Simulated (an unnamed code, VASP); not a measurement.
One calculation of HfO2, two programs

```
CELL_PARAMETERS angstrom
3.57682 0.00000 0.00000
0.00000 3.57682 0.00000
0.00000 0.00000 5.07261
ATOMIC_POSITIONS crystal
Hf 0.50000 0.50000 0.50000
Hf 0.00000 0.00000 0.00000
O 0.00000 0.50000 0.69616
O 0.50000 0.00000 0.80384
O 0.50000 0.00000 0.30384
O 0.00000 0.50000 0.19616
```

Change from the starting cell: strain +0.000 along x and y, -0.025 along z, atoms carried along.

Alike in both runs: task single point; functional r2SCAN; k mesh 6 × 6 × 6; occupations gaussian, width 0.05 eV; no spin polarisation.

```csv
,VASP,unnamed code
version,VASP 6.6.1,unnamed code
potentials or method,"VASP PAW PBE potentials, release 64 (Hf_pv, O)","scalar-relativistic, plane waves, PAW"
plane-wave cutoff (eV),520,500
valence electrons in the cell,44,76
```

```tsv
	VASP	unnamed code	unnamed code less VASP
gap on the k mesh at the Fermi level (eV)	5.05	5.08	+0.032
least direct gap on the mesh (eV)	5.13	5.15	+0.024
pressure (GPa)	2.6	6.4	+3.76
traceless stress, the component that is largest in VASP (GPa)	6.12	5.84	-0.282
rms of the force components (eV/Å)	0.076	0.105	+0.0292
```

VASP's potentials were made for PBE, not for r2SCAN. Atom by atom the forces differ by 0.029 eV/Å (rms over components). VASP's potentials hold 44 valence electrons a cell and the unnamed code's 76, so a difference there can come from the potentials and not from the codes.

Neither program's run includes spin-orbit coupling.

How long it took:

- unnamed code: 6.6 s of wall time on 2 threads of an Intel Xeon Platinum 8375C (Ice Lake), started by `dft run input.yaml --threads 2 --pin off --max-ram 5120MiB --backend cpu --events-out ev --progress --plain --runs-dir out`.

Each run was timed once on a shared host, so it is rough. A run may also have computed things that aren't shown. The unnamed code was a development build. These times show the scale of the cost.
